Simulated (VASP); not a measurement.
# Ir (P2_1/m) in VASP: further runs

Ir is run at these levels: PBE; tasks: single point.

Everything below comes from runs of VASP 6.6.1. Logs are shortened: lines on timing, memory, paths and dates and some standing lists are left out, and cuts for length are marked.

## 1. The cell of the first run

The structure is monoclinic, space group P2_1/m (No. 11). Conventional cell: a = 2.575 Å, b = 4.462 Å, c = 2.759 Å, α = 90.00°, β = 113.41°, γ = 90.00°. Within 3.4 Å of Ir (site symmetry m) lie 12 Ir at 2.57 to 2.93 Å.

## 2. Single point, PBE (strain -0.1500 x Voigt [0, 0, 0, 0, 0, 1])

File INCAR:

```
SYSTEM = Ir
PREC = Accurate ; ENCUT = 520
EDIFF = 1E-6 ; ISMEAR = 0
SIGMA = 0.02 ; LREAL = .FALSE.
LASPH = .TRUE. ; NELM = 100
ALGO = Fast ; ISIF = 2
LWAVE = .FALSE. ; LCHARG = .TRUE.
GGA = PE ; LELF = .TRUE.
LVHAR = .TRUE. ; NBANDS = 16
```

File KPOINTS:

```
Automatic mesh
0
G
  18 18 12
  0 0 0
```

File POSCAR:

```
Ir
1.0
    2.7513778946     -0.2063533421      0.0000000000
   -1.5543961837      2.4859398232      0.0000000000
    0.0000000000      0.0000000000      4.4622900000
Ir
2
Direct
    0.6666666667      0.3333333333      0.7500000000
    0.3333333333      0.6666666667      0.2500000000
```

Potentials or basis: VASP PAW PBE potentials, release 64 (Ir).

Run with:

```
$ cat potpaw_PBE.64/Ir/POTCAR > POTCAR
$ mpirun -np 1 vasp_std > vasp.out
```

OUTCAR:

```text
SYSTEM = Ir
   PREC = Accurate
   ENCUT = 520
   EDIFF = 1E-6
   ISMEAR = 0
   LREAL = .FALSE.
   LASPH = .TRUE.
   NELM = 100
   ISIF = 2
   GGA = PE

 ion  position               nearest neighbor table
   1  0.667  0.333  0.750-   2 2.68   2 2.68   2 2.74   2 2.74   2 2.80   2 2.80
   2  0.333  0.667  0.250-   1 2.68   1 2.68   1 2.74   1 2.74   1 2.80   1 2.80

  LATTYP: Found a simple monoclinic cell.
 ALAT       =     2.5747387714
 B/A-ratio  =     1.7331039753
 C/A-ratio  =     1.0716059136
 COS(beta)  =    -0.3973759173

  Lattice vectors:

 A1 = (   1.1969817109,   2.2795864811,   0.0000000000)
 A2 = (   0.0000000000,   0.0000000000,  -4.4622900000)
 A3 = (  -2.7513778946,   0.2063533421,   0.0000000000)

Analysis of symmetry for initial positions (statically):
=====================================================================
 Subroutine PRICEL returns:
 Original cell was already a primitive cell.

 Routine SETGRP: Setting up the symmetry group for a
 simple monoclinic supercell.

 Subroutine GETGRP returns: Found  4 space group operations
 (whereof  2 operations were pure point group operations)
 out of a pool of  4 trial point group operations.

The static configuration has the point symmetry S_2 .
 The point group associated with its full space group is C_2h.

Analysis of symmetry for dynamics (positions and initial velocities):
=====================================================================
 Subroutine PRICEL returns:
 Original cell was already a primitive cell.

 Routine SETGRP: Setting up the symmetry group for a
 simple monoclinic supercell.

 Subroutine GETGRP returns: Found  4 space group operations
 (whereof  2 operations were pure point group operations)
 out of a pool of  4 trial point group operations.

The dynamic configuration has the point symmetry S_2 .
 The point group associated with its full space group is C_2h.

 Subroutine INISYM returns: Found  4 space group operations
 (whereof  2 operations are pure point group operations),
 and found     1 'primitive' translations

----------------------------------------------------------------------------------------

                                     Primitive cell

  volume of cell :      29.0897

  direct lattice vectors                    reciprocal lattice vectors
     2.751377895 -0.206353342  0.000000000     0.381337307  0.238440709  0.000000000
    -1.554396184  2.485939823  0.000000000     0.031654116  0.422054881  0.000000000
     0.000000000  0.000000000  4.462290000     0.000000000  0.000000000  0.224100182

  length of vectors
     2.759105294  2.931901141  4.462290000     0.449746722  0.423240246  0.224100182

  position of ions in fractional coordinates (direct lattice)
     0.666666667  0.333333333  0.750000000
     0.333333333  0.666666667  0.250000000
[... 83 lines left out ...]
   ISIF   =      2    stress and relaxation
   ISYM   =      2    0-nonsym 1-usesym 2-fastsym
   POTIM  = 0.5000    time-step for ionic-motion
   TEBEG  =    0.0;   TEEND  =   0.0 temperature during run
   PSTRESS=    0.0 pullay stress
   NELECT =      18.0000    total number of electrons
   NUPDOWN=      -1.0000    fix difference up-down
   EMIN   =  10.00;   EMAX   =-10.00  energy-range for DOS
   EFERMI =   0.00;   METHOD = LEGACY
   ISMEAR =     0;   SIGMA  =   0.02  broadening in eV -4-tet -1-fermi 0-gaus
   EFERMI_NEDOS =   21; number of points for ismear=-14 and -15
   IALGO  =     68    algorithm
   IMIX   =      4    mixing-type and parameters
     AMIX     =   0.40;   BMIX     =  1.00
     AMIX_MAG =   1.60;   BMIX_MAG =  1.00
  volume/ion in A,a.u.               =      14.54        98.15
  Fermi-wavevector in a.u.,A,eV,Ry     =   1.395038  2.636239 26.478711  1.946130
  Thomas-Fermi vector in A             =   2.518529
   LORBIT       =      0    0 simple, 1 ext, 2 COOP (PROOUT), +10 PAW based schemes
   GGA     = PE    functional components
   LHFCALC =     F    Hartree Fock is set to
   AEXX    =    0.0000 exact exchange contribution
   IVDW    =     0    specifies the selected vdW correction
   LEPSILON=     F    determine dielectric tensor
   LRPA    =     F    only Hartree local field effects (RPA)
 non-spin polarized calculation
 RMM-DIIS sequential band-by-band and
 Gauss-broadening in eV      SIGMA  =   0.02
  energy-cutoff  :      520.00
  volume of cell :       29.09
 maximum number of plane-waves:       800
 NGX is ok and might be reduce to    24

 number of electron      18.0000000 magnetization

 Free energy of the ion-electron system (eV)
  ---------------------------------------------------
  ext. energy  EPLUGINS =         0.00000000
  ---------------------------------------------------
  free energy    TOTEN  =       -17.15376105 eV

  energy without entropy =      -17.15334224  energy(sigma->0) =      -17.15355165

 E-fermi :  10.0040     XC(G=0): -13.8073

 val. band max:       10.0027208361   @ k =   0.2222   0.2222   0.1667
 cond. band min:      10.0063161071   @ k =  -0.3333   0.1667   0.5000
 fundamental gap:      0.0035952709
 Fermi energy:        10.0040320062

 k-point     1 :       0.0000    0.0000    0.0000
  band No.  band energies     occupation
      1      -0.8833      2.00000
      2       2.1188      2.00000
      3       4.9928      2.00000
      4       5.5918      2.00000
      5       6.2781      2.00000
      6       7.4325      2.00000
[... 433 lines left out ...]
      3       5.0482      2.00000
      4       5.3509      2.00000
      5       6.1415      2.00000
      6       6.6843      2.00000
[... 8 lines left out ...]
     15      24.7980      0.00000
     16      25.8225      0.00000

 [... further k-points ...]

------------------------ aborting loop because EDIFF is reached ----------------------------------------

  FORCE on cell =-STRESS in cart. coord.  units (eV):
  Direction    XX          YY          ZZ          XY          YZ          ZX
  --------------------------------------------------------------------------------------
  -------------------------------------------------------------------------------------
  Total        0.9147332      3.4161453     -0.3604945      4.9005888      0.0000000      0.0000000
  in kB       50.3808998    188.1515523    -19.8550090    269.9104734      0.0000000      0.0000000
  external PRESSURE =      72.8924810 kB  Pullay stress =       0.0000000 kB

 VOLUME and BASIS-vectors are now :
 -----------------------------------------------------------------------------
  energy-cutoff  :      520.00
  volume of cell :       29.09
      direct lattice vectors                 reciprocal lattice vectors
     2.751377895 -0.206353342  0.000000000     0.381337307  0.238440709  0.000000000
    -1.554396184  2.485939823  0.000000000     0.031654116  0.422054881  0.000000000
     0.000000000  0.000000000  4.462290000     0.000000000  0.000000000  0.224100182

 POSITION                                       TOTAL-FORCE (eV/Angst)
 -----------------------------------------------------------------------------------
      1.31612      0.69108      3.34672        -0.298563      0.027468      0.000000
     -0.11914      1.58851      1.11557         0.298563     -0.027468      0.000000
 -----------------------------------------------------------------------------------
    total drift:                               -0.000000      0.000000     -0.000000

  FREE ENERGIE OF THE ION-ELECTRON SYSTEM (eV)
  ---------------------------------------------------
  free  energy   TOTEN  =       -17.1537610528 eV

  energy  without entropy=      -17.1533422397  energy(sigma->0) =      -17.15355165
```

stdout:

```text
POSCAR found type information on POSCAR Ir
 POSCAR found :  1 types and       2 ions
 scaLAPACK will be used
 LDA part: xc-table for (Slater+PW92), standard interpolation
 POSCAR, INCAR and KPOINTS ok, starting setup
 FFT: planning ... GRIDC
 FFT: planning ... GRID_SOFT
 FFT: planning ... GRID
 WAVECAR not read
 entering main loop
```

Wall time 13 min (1 thread of Oxide Virtual Turin-like, shared host); peak memory 0.51 GiB.

Results:

```yaml
Free_energy: -17.1538 eV
Pressure: 7.3 GPa
Largest_force: 0.300 eV/Å
Band_gap_on_the_k_mesh: zero (bands 9 and 10 overlap by 3.50 eV)
```

Forces in eV/Å, atoms in the order of the input:
```
Ir  -0.299  0.027  0.000
Ir   0.299 -0.027  0.000
```

Stress tensor (GPa, compression positive):
```
 5.04 26.99  0.00
26.99 18.82  0.00
 0.00  0.00 -1.99
```

Caveat: the cell differs from its parent crystal (strain -0.1500 x Voigt [0, 0, 0, 0, 0, 1]); the stress differs along the axes, from -2 to 19 GPa; spin-orbit coupling is left out, which moves the levels of the heavy elements.

## 3. Single point, PBE (strain +0.1312 x Voigt [0, 0, 0, 0, 0, 1])

File INCAR:

```
PREC = Accurate ; ENCUT = 520
EDIFF = 1E-6 ; ISMEAR = 0
SIGMA = 0.02 ; LREAL = F
LASPH = T ; NELM = 100
ALGO = Fast ; ISIF = 2
LWAVE = F ; LCHARG = F
GGA = PE ; NBANDS = 16
```

File KPOINTS:

```
regular mesh
0
Gamma
  18 18 12
```

File POSCAR:

```
Ir
1.0
    2.7513778946      0.1804903899      0.0000000000
   -1.2193796845      2.2925179572      0.0000000000
    0.0000000000      0.0000000000      4.4622900000
Ir
2
Direct
    0.6666666667      0.3333333333      0.7500000000
    0.3333333333      0.6666666667      0.2500000000
```

Potentials or basis: VASP PAW PBE potentials, release 64 (Ir).

Run with:

```
$ cat potpaw_PBE.64/Ir/POTCAR > POTCAR
$ mpirun -np 1 vasp_std > vasp.out
```

It took 6.7 min on 1 thread of Oxide Virtual Turin-like, shared host; peak memory 0.5 GiB.

It converged, with:

```yaml
Free_energy: -17.2447 eV
Pressure: 6.2 GPa
Largest_force: 0.248 eV/Å
Band_gap_on_the_k_mesh: zero (bands 9 and 10 overlap by 3.45 eV)
```

Forces on the atoms (eV/Å):
```
Ir   0.247  0.027  0.000
Ir  -0.247 -0.027  0.000
```

Stress tensor (GPa, compression positive):
```
  4.46 -24.53   0.00
-24.53  14.85   0.00
  0.00   0.00  -0.82
```

Levels at points of the mesh, in eV from the Fermi level:
| k point | band 7 | band 8 | band 9 | band 10 | band 11 | band 12 |
| --- | --- | --- | --- | --- | --- | --- |
| (0.00, 0.00, 0.00) | -2.29 | -1.90 | -1.79 | -0.74 | -0.02 | 0.62 |
| (0.50, 0.00, 0.00) | -2.95 | 0.42 | 0.81 | 1.20 | 2.45 | 3.71 |
| (0.00, 0.50, 0.00) | -2.82 | 0.16 | 0.55 | 0.88 | 3.31 | 4.78 |
| (0.50, 0.50, 0.00) | -2.14 | 0.69 | 0.98 | 1.34 | 3.50 | 5.26 |
| (0.00, 0.00, 0.50) | -2.59 | -2.59 | -0.74 | -0.74 | 0.01 | 0.01 |
| (0.50, 0.00, 0.50) | -1.24 | -1.24 | 0.67 | 0.67 | 1.71 | 1.71 |
| (0.00, 0.50, 0.50) | -0.90 | -0.90 | 0.45 | 0.45 | 2.28 | 2.28 |
| (0.50, 0.50, 0.50) | -0.57 | -0.57 | 1.20 | 1.20 | 2.62 | 2.62 |

Caveat: the cell differs from its parent crystal (strain +0.1312 x Voigt [0, 0, 0, 0, 0, 1]); the stress differs along the axes, from -1 to 15 GPa; spin-orbit coupling is left out, which moves the levels of the heavy elements.

## 4. Single point, PBE (strain +0.1125 x Voigt [0, 0, 0, 0, 0, 1])

File INCAR:

```
SYSTEM = Ir
ALGO = Fast
EDIFF = 1E-6
ENCUT = 520
GGA = PE
ISIF = 2
ISMEAR = 0
LASPH = .TRUE.
LCHARG = .FALSE.
LREAL = .FALSE.
LWAVE = .FALSE.
NBANDS = 16
NELM = 100
PREC = Accurate
SIGMA = 0.02
```

File KPOINTS:

```
k-points
0
G
  18 18 12
  0 0 0
```

File POSCAR:

```
Ir
1.0
    2.7513778946      0.1547650066      0.0000000000
   -1.2416585200      2.3053806488      0.0000000000
    0.0000000000      0.0000000000      4.4622900000
Ir
2
Direct
    0.6666666667      0.3333333333      0.7500000000
    0.3333333333      0.6666666667      0.2500000000
```

Run with:

```
$ cat potpaw_PBE.64/Ir/POTCAR > POTCAR
$ mpirun -np 1 vasp_std > vasp.out
```

It took 9.7 min on 1 thread of Oxide Virtual Turin-like, shared host; peak memory 0.5 GiB.

Results (log left out):

| Property | Result |
| --- | --- |
| Free energy | -17.3254 eV |
| Pressure | 3.6 GPa |
| Largest force | 0.207 eV/Å |
| Band gap on the k mesh | zero (bands 9 and 10 overlap by 3.41 eV) |

Forces on the atoms (eV/Å):
```
Ir   0.206  0.021  0.000
Ir  -0.206 -0.021  0.000
```

Stress tensor (GPa, compression positive):
```
  2.28 -21.80   0.00
-21.80   9.95   0.00
  0.00   0.00  -1.38
```

Levels at points of the mesh, in eV from the Fermi level:
| k point | band 6 | band 7 | band 8 | band 9 | band 10 | band 11 | band 12 | band 13 |
| --- | --- | --- | --- | --- | --- | --- | --- | --- |
| (0.00, 0.00, 0.00) | -2.51 | -2.50 | -1.98 | -1.96 | -0.74 | 0.01 | 0.56 | 6.79 |
| (0.50, 0.00, 0.00) | -3.49 | -3.08 | 0.45 | 0.84 | 1.16 | 2.49 | 3.77 | 7.32 |
| (0.00, 0.50, 0.00) | -3.10 | -2.83 | 0.28 | 0.66 | 0.89 | 3.20 | 4.65 | 8.27 |
| (0.50, 0.50, 0.00) | -2.95 | -2.24 | 0.72 | 0.93 | 1.29 | 3.38 | 5.08 | 9.04 |
| (0.00, 0.00, 0.50) | -4.29 | -2.77 | -2.77 | -0.71 | -0.71 | -0.07 | -0.07 | 13.57 |
| (0.50, 0.00, 0.50) | -1.47 | -1.21 | -1.21 | 0.70 | 0.70 | 1.73 | 1.73 | 6.59 |
| (0.00, 0.50, 0.50) | -1.98 | -0.90 | -0.90 | 0.54 | 0.54 | 2.22 | 2.22 | 7.70 |
| (0.50, 0.50, 0.50) | -2.53 | -0.62 | -0.62 | 1.15 | 1.15 | 2.50 | 2.50 | 8.48 |

Caveat: the cell differs from its parent crystal (strain +0.1125 x Voigt [0, 0, 0, 0, 0, 1]); the stress differs along the axes, from -1 to 10 GPa; spin-orbit coupling is left out, which moves the levels of the heavy elements.

## 5. The runs side by side

| cell | gap on the mesh (eV) | pressure (GPa) | largest force (eV/Å) |
| --- | --- | --- | --- |
| a = 2.759, b = 2.932, c = 4.462 Å, angles 90.0, 90.0, 126.3°, 2 atoms | none | 7.3 | 0.30 |
| a = 2.757, b = 2.597, c = 4.462 Å, angles 90.0, 90.0, 114.3°, 2 atoms | none | 6.2 | 0.25 |
| a = 2.756, b = 2.618, c = 4.462 Å, angles 90.0, 90.0, 115.1°, 2 atoms | none | 3.6 | 0.21 |

Alike in all rows: task single point; level PBE; potentials or basis VASP PAW PBE potentials, release 64 (Ir); no spin polarisation; k mesh 18 × 18 × 12; cutoff (eV) 520; smearing gaussian 0.02 eV.

Caveats: spin-orbit coupling is left out, which moves the levels of the heavy elements; the stress differs along the axes, from -2 to 19 GPa (at least some runs); the stress differs along the axes, from -1 to 15 GPa (at least some runs); the stress differs along the axes, from -1 to 10 GPa (at least some runs).

Absolute energies hang on the potentials; compare differences alone.
